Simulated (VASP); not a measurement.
# AlP (F-43m) in VASP: further runs

AlP is run at these levels: LDA; tasks: single point.

All numbers are computed with VASP 6.6.1; they aren't measurements. Logs are shortened: lines on timing, memory, paths and dates and some standing lists are left out, and cuts for length are marked.

## Step 1: The cell of the first run

It takes space group F-43m (No. 216, cubic). The conventional cell has a = 5.207 Å, b = 5.207 Å, c = 5.207 Å, α = 90.00°, β = 90.00°, γ = 90.00°. Al (site symmetry -43m) has 4 P at 2.25 Å within 3.0 Å. P (site symmetry -43m) has 4 Al at 2.25 Å within 3.0 Å.

## Step 2: Single point, LDA (volume 17.649 Å^3 an atom, c/a of the conventional cell 1.0000)

The input, INCAR:

```
PREC = Accurate ; ENCUT = 500
EDIFF = 1E-6 ; ISMEAR = 0
SIGMA = 0.05 ; LREAL = F
LASPH = T ; NELM = 120
ALGO = Normal ; ISIF = 2
LWAVE = F ; LCHARG = F
NBANDS = 11 ; GGA_COMPAT = F
```

The input, KPOINTS:

```
Automatic mesh
0
Gamma
  10 10 10
```

The input, POSCAR:

```
AlP
1.0
    0.0000000000      2.6035946335      2.6035946335
    2.6035946335      0.0000000000      2.6035946335
    2.6035946335      2.6035946335      0.0000000000
Al P
1 1
Direct
    0.0000000000      0.0000000000      0.0000000000
    0.7500000000      0.7500000000      0.7500000000
```

Potentials or basis: VASP PAW LDA potentials, release 64 (Al, P).

Run with:

```bash
$ cat potpaw_LDA.64/Al/POTCAR potpaw_LDA.64/P/POTCAR > POTCAR
$ mpirun -np 1 vasp_std > vasp.out
```

OUTCAR:

```text
PREC = Accurate
   ENCUT = 500
   EDIFF = 1E-6
   ISMEAR = 0
   LREAL = F
   LASPH = T
   NELM = 120
   ISIF = 2

 ion  position               nearest neighbor table
   1  0.000  0.000  0.000-   2 2.25   2 2.25   2 2.25   2 2.25
   2  0.750  0.750  0.750-   1 2.25   1 2.25   1 2.25   1 2.25

  LATTYP: Found a face centered cubic cell.
 ALAT       =     5.2071892670

  Lattice vectors:

 A1 = (   0.0000000000,   2.6035946335,   2.6035946335)
 A2 = (   2.6035946335,   0.0000000000,   2.6035946335)
 A3 = (   2.6035946335,   2.6035946335,   0.0000000000)

Analysis of symmetry for initial positions (statically):
=====================================================================
 Subroutine PRICEL returns:
 Original cell was already a primitive cell.

 Routine SETGRP: Setting up the symmetry group for a
 face centered cubic supercell.

 Subroutine GETGRP returns: Found 24 space group operations
 (whereof 24 operations were pure point group operations)
 out of a pool of 48 trial point group operations.

The static configuration has the point symmetry T_d .

Analysis of symmetry for dynamics (positions and initial velocities):
=====================================================================
 Subroutine PRICEL returns:
 Original cell was already a primitive cell.

 Routine SETGRP: Setting up the symmetry group for a
 face centered cubic supercell.

 Subroutine GETGRP returns: Found 24 space group operations
 (whereof 24 operations were pure point group operations)
 out of a pool of 48 trial point group operations.

The dynamic configuration has the point symmetry T_d .

 Subroutine INISYM returns: Found 24 space group operations
 (whereof 24 operations are pure point group operations),
 and found     1 'primitive' translations

----------------------------------------------------------------------------------------

                                     Primitive cell

  volume of cell :      35.2980

  direct lattice vectors                    reciprocal lattice vectors
     0.000000000  2.603594634  2.603594634    -0.192042184  0.192042184  0.192042184
     2.603594634  0.000000000  2.603594634     0.192042184 -0.192042184  0.192042184
     2.603594634  2.603594634  0.000000000     0.192042184  0.192042184 -0.192042184

  length of vectors
     3.682038842  3.682038842  3.682038842     0.332626820  0.332626820  0.332626820

[... 85 lines left out ...]
   NFREE  =      0    steps in history (QN), initial steepest desc. (CG)
   ISIF   =      2    stress and relaxation
   ISYM   =      2    0-nonsym 1-usesym 2-fastsym
   POTIM  = 0.5000    time-step for ionic-motion
   TEBEG  =    0.0;   TEEND  =   0.0 temperature during run
   PSTRESS=    0.0 pullay stress
   NELECT =       8.0000    total number of electrons
   NUPDOWN=      -1.0000    fix difference up-down
   EMIN   =  10.00;   EMAX   =-10.00  energy-range for DOS
   EFERMI =   0.00;   METHOD = LEGACY
   ISMEAR =     0;   SIGMA  =   0.05  broadening in eV -4-tet -1-fermi 0-gaus
   EFERMI_NEDOS =   21; number of points for ismear=-14 and -15
   IALGO  =     38    algorithm
   IMIX   =      4    mixing-type and parameters
     AMIX     =   0.40;   BMIX     =  1.00
     AMIX_MAG =   1.60;   BMIX_MAG =  1.00
  volume/ion in A,a.u.               =      17.65       119.10
  Fermi-wavevector in a.u.,A,eV,Ry     =   0.998132  1.886197 13.555051  0.996268
  Thomas-Fermi vector in A             =   2.130335
   LORBIT       =      0    0 simple, 1 ext, 2 COOP (PROOUT), +10 PAW based schemes
   GGA     = CA    functional components
   LHFCALC =     F    Hartree Fock is set to
   AEXX    =    0.0000 exact exchange contribution
   IVDW    =     0    specifies the selected vdW correction
   LEPSILON=     F    determine dielectric tensor
   LRPA    =     F    only Hartree local field effects (RPA)
 non-spin polarized calculation
 Gauss-broadening in eV      SIGMA  =   0.05
  energy-cutoff  :      500.00
  volume of cell :       35.30
 maximum number of plane-waves:       934
   NGX = 13   NGY = 13   NGZ = 13

 number of electron       8.0000001 magnetization

 Free energy of the ion-electron system (eV)
  ---------------------------------------------------
  ext. energy  EPLUGINS =         0.00000000
  ---------------------------------------------------
  free energy    TOTEN  =       -11.20889007 eV

  energy without entropy =      -11.20889007  energy(sigma->0) =      -11.20889007

 E-fermi :   6.1067     XC(G=0):  -9.9974

 val. band max:        5.8483538958   @ k =   0.0000   0.0000   0.0000
 cond. band min:       6.9825150804   @ k =   0.5000   0.5000   0.0000
 fundamental gap:      1.1341611846
 Fermi energy:         6.1067312126

 k-point     1 :       0.0000    0.0000    0.0000
  band No.  band energies     occupation
      1      -6.5319      2.00000
      2       5.8484      2.00000
      3       5.8484      2.00000
      4       5.8484      2.00000
      5      10.2149      0.00000
      6      10.5103      0.00000
      7      10.5103      0.00000
      8      10.5104      0.00000
      9      14.8088      0.00000
     10      14.8088      0.00000
     11      16.9072      0.00000
[... 309 lines left out ...]
 k-point    24 :       0.4000    0.3000    0.0000
  band No.  band energies     occupation
      1      -4.5460      2.00000
      2       1.2275      2.00000
      3       3.4356      2.00000
      4       3.8323      2.00000
      5       7.9721      0.00000
      6       9.1719      0.00000
      7      14.5049      0.00000
      8      14.5652      0.00000
      9      17.6495      0.00000
     10      17.8238      0.00000
     11      20.3550      0.00000

 [... further k-points ...]

------------------------ aborting loop because EDIFF is reached ----------------------------------------

  FORCE on cell =-STRESS in cart. coord.  units (eV):
  Direction    XX          YY          ZZ          XY          YZ          ZX
  --------------------------------------------------------------------------------------
  -------------------------------------------------------------------------------------
  Total        3.3135740      3.3135740      3.3135740     -0.0000000      0.0000000      0.0000000
  in kB      150.4032301    150.4032301    150.4032301     -0.0000000      0.0000000      0.0000000
  external PRESSURE =     150.4032301 kB  Pullay stress =       0.0000000 kB

 VOLUME and BASIS-vectors are now :
 -----------------------------------------------------------------------------
  energy-cutoff  :      500.00
  volume of cell :       35.30
      direct lattice vectors                 reciprocal lattice vectors
     0.000000000  2.603594634  2.603594634    -0.192042184  0.192042184  0.192042184
     2.603594634  0.000000000  2.603594634     0.192042184 -0.192042184  0.192042184
     2.603594634  2.603594634  0.000000000     0.192042184  0.192042184 -0.192042184

 POSITION                                       TOTAL-FORCE (eV/Angst)
 -----------------------------------------------------------------------------------
      0.00000      0.00000      0.00000         0.000000      0.000000      0.000000
      3.90539      3.90539      3.90539        -0.000000     -0.000000     -0.000000
 -----------------------------------------------------------------------------------
    total drift:                                0.000000      0.000000      0.000000

  FREE ENERGIE OF THE ION-ELECTRON SYSTEM (eV)
  ---------------------------------------------------
  free  energy   TOTEN  =       -11.2088900691 eV

  energy  without entropy=      -11.2088900691  energy(sigma->0) =      -11.20889007
```

stdout:

```text
POSCAR found type information on POSCAR AlP
 POSCAR found :  2 types and       2 ions
 scaLAPACK will be used
 LDA part: xc-table for (Slater(with rela. corr.)+CA(PZ))
 , standard interpolation
 POSCAR, INCAR and KPOINTS ok, starting setup
 FFT: planning ... GRIDC
 FFT: planning ... GRID_SOFT
 FFT: planning ... GRID
 WAVECAR not read
 entering main loop
```

It took 10 s on 1 thread of Intel Xeon 6975P-C (Granite Rapids), shared host; peak memory 0.13 GiB.

What came out:

| Quantity | Value |
| --- | --- |
| Free energy | -11.2089 eV |
| Pressure | 15.0 GPa |
| Band gap on the k mesh | 1.13 eV, indirect (least direct gap 3.56 eV) |

Levels at points of the mesh, in eV from the valence-band top:
```tsv
k point	band 2	band 3	band 4	band 5	band 6	band 7
(0.00, 0.00, 0.00)	0.00	0.00	0.00	4.37	4.66	4.66
(0.50, 0.00, 0.00)	-6.26	-0.85	-0.85	3.21	4.74	4.74
(0.50, 0.50, 0.00)	-5.87	-2.42	-2.42	1.13	2.26	12.08
```

 A k mesh can miss the band edges.

## Step 3: Single point, LDA (volume 18.251 Å^3 an atom, c/a of the conventional cell 1.0000)

The input, INCAR:

```
SYSTEM = AlP
  PREC = Accurate
  ENCUT = 500
  EDIFF = 1E-6
  ISMEAR = 0
  SIGMA = 0.05
  LREAL = .False.
  LASPH = .True.
  NELM = 120
  ALGO = Normal
  ISIF = 2
  LWAVE = .False.
  LCHARG = .True.
  LELF = .True.
  LVHAR = .True.
  NBANDS = 11
  GGA_COMPAT = .False.
```

The input, KPOINTS:

```
Automatic mesh
0
Gamma
  10 10 10
  0 0 0
```

The input, POSCAR:

```
AlP
1.0
    0.0000000000      2.6328668012      2.6328668012
    2.6328668012      0.0000000000      2.6328668012
    2.6328668012      2.6328668012      0.0000000000
Al P
1 1
Direct
    0.0000000000      0.0000000000      0.0000000000
    0.7500000000      0.7500000000      0.7500000000
```

Potentials or basis: VASP PAW LDA potentials, release 64 (Al, P).

Run with:

```bash
$ cat potpaw_LDA.64/Al/POTCAR potpaw_LDA.64/P/POTCAR > POTCAR
$ mpirun -np 1 vasp_std > vasp.out
```

Run time: 11 s. Hardware: 1 thread of Intel Xeon 6975P-C (Granite Rapids), shared host; peak memory 0.13 GiB.

The run converged. Its results:

```yaml
Free_energy: -11.3041 eV
Pressure: 10.4 GPa
Band_gap_on_the_k_mesh: 1.21 eV, indirect (least direct gap 3.56 eV)
```

Levels at points of the mesh, in eV from the valence-band top:
```
           k point  band 2  band 3  band 4  band 5  band 6  band 7
(0.00, 0.00, 0.00)    0.00    0.00    0.00    4.07    4.62    4.62
(0.50, 0.00, 0.00)   -6.09   -0.83   -0.83    3.08    4.75    4.75
(0.50, 0.50, 0.00)   -5.74   -2.35   -2.35    1.21    2.28   11.81
```

 A k mesh can miss the band edges.

## Step 4: Single point, LDA (volume 18.853 Å^3 an atom, c/a of the conventional cell 1.0000)

The input, INCAR:

```
  PREC = Accurate
  ENCUT = 500
  EDIFF = 1E-6
  ISMEAR = 0
  SIGMA = 0.05
  LREAL = False
  LASPH = True
  NELM = 120
  ALGO = Normal
  ISIF = 2
  LWAVE = False
  LCHARG = False
  NBANDS = 11
  GGA_COMPAT = False
```

The input, KPOINTS:

```
regular mesh
0
Gamma
  10 10 10
```

The input, POSCAR:

```
AlP
1.0
    0.0000000000      2.6615021572      2.6615021572
    2.6615021572      0.0000000000      2.6615021572
    2.6615021572      2.6615021572      0.0000000000
Al P
1 1
Direct
    0.0000000000      0.0000000000      0.0000000000
    0.7500000000      0.7500000000      0.7500000000
```

Run with:

```bash
$ cat potpaw_LDA.64/Al/POTCAR potpaw_LDA.64/P/POTCAR > POTCAR
$ mpirun -np 1 vasp_std > vasp.out
```

Wall time 9.9 s (1 thread of Intel Xeon 6975P-C (Granite Rapids), shared host); peak memory 0.14 GiB.

It converged, with:

```yaml
Free_energy: -11.3670 eV
Pressure: 6.4 GPa
Band_gap_on_the_k_mesh: 1.29 eV, indirect (least direct gap 3.57 eV)
```

Levels at points of the mesh, in eV from the valence-band top:
| k point | band 2 | band 3 | band 4 | band 5 | band 6 | band 7 |
| --- | --- | --- | --- | --- | --- | --- |
| (0.00, 0.00, 0.00) | 0.00 | 0.00 | 0.00 | 3.78 | 4.58 | 4.58 |
| (0.50, 0.00, 0.00) | -5.93 | -0.81 | -0.81 | 2.96 | 4.75 | 4.75 |
| (0.50, 0.50, 0.00) | -5.62 | -2.28 | -2.28 | 1.29 | 2.30 | 11.54 |

 A k mesh can miss the band edges.

## Step 5: Single point, LDA (volume 19.454 Å^3 an atom, c/a of the conventional cell 1.0000)

The input, INCAR:

```
SYSTEM = AlP
PREC     = Accurate       ! precision mode
ENCUT    = 500            ! plane-wave cutoff, eV
EDIFF    = 1E-6           ! SCF threshold, eV
ISMEAR   = 0              ! smearing method
SIGMA    = 0.05           ! smearing width, eV
LREAL    = .False.        ! projectors in reciprocal space
LASPH    = .True.         ! aspherical terms in the spheres
NELM     = 120            ! most SCF steps
ALGO     = Normal         ! electronic algorithm
ISIF     = 2              ! what is computed and relaxed
LWAVE    = .False.        ! write WAVECAR
LCHARG   = .False.        ! write CHGCAR
GGA      = CA             ! functional
NBANDS   = 11             ! bands
GGA_COMPAT= .False.
```

The input, KPOINTS:

```
Automatic mesh
0
Gamma
  10 10 10
  0 0 0
```

The input, POSCAR:

```
AlP
1.0
    0.0000000000      2.6894881629      2.6894881629
    2.6894881629      0.0000000000      2.6894881629
    2.6894881629      2.6894881629      0.0000000000
Al P
1 1
Direct
    0.0000000000      0.0000000000      0.0000000000
    0.7500000000      0.7500000000      0.7500000000
```

Run with:

```bash
$ cat potpaw_LDA.64/Al/POTCAR potpaw_LDA.64/P/POTCAR > POTCAR
$ mpirun -np 1 vasp_std > vasp.out
```

It took 10 s on 1 thread of Intel Xeon 6975P-C (Granite Rapids), shared host; peak memory 0.13 GiB.

Results (log left out):

| Property | Result |
| --- | --- |
| Free energy | -11.4020 eV |
| Pressure | 3.0 GPa |
| Band gap on the k mesh | 1.35 eV, indirect (least direct gap 3.50 eV) |

Levels at points of the mesh, in eV from the valence-band top:
```
           k point  band 2  band 3  band 4  band 5  band 6  band 7
(0.00, 0.00, 0.00)    0.00    0.00    0.00    3.50    4.53    4.53
(0.50, 0.00, 0.00)   -5.78   -0.79   -0.79    2.84    4.74    4.74
(0.50, 0.50, 0.00)   -5.51   -2.21   -2.21    1.35    2.32   11.27
```

## Step 6: Summary

| cell | gap on the mesh (eV) | pressure (GPa) |
| --- | --- | --- |
| a = 3.682 Å, angles 60.0°, 2 atoms | 1.13 | 15.0 |
| a = 3.723 Å, angles 60.0°, 2 atoms | 1.21 | 10.4 |
| a = 3.764 Å, angles 60.0°, 2 atoms | 1.29 | 6.4 |
| a = 3.804 Å, angles 60.0°, 2 atoms | 1.35 | 3.0 |

Alike in all rows: task single point; level LDA; potentials or basis VASP PAW LDA potentials, release 64 (Al, P); no spin polarisation; k mesh 10 × 10 × 10; cutoff (eV) 500; smearing gaussian 0.05 eV.

Absolute energies hang on the potentials; compare differences alone.
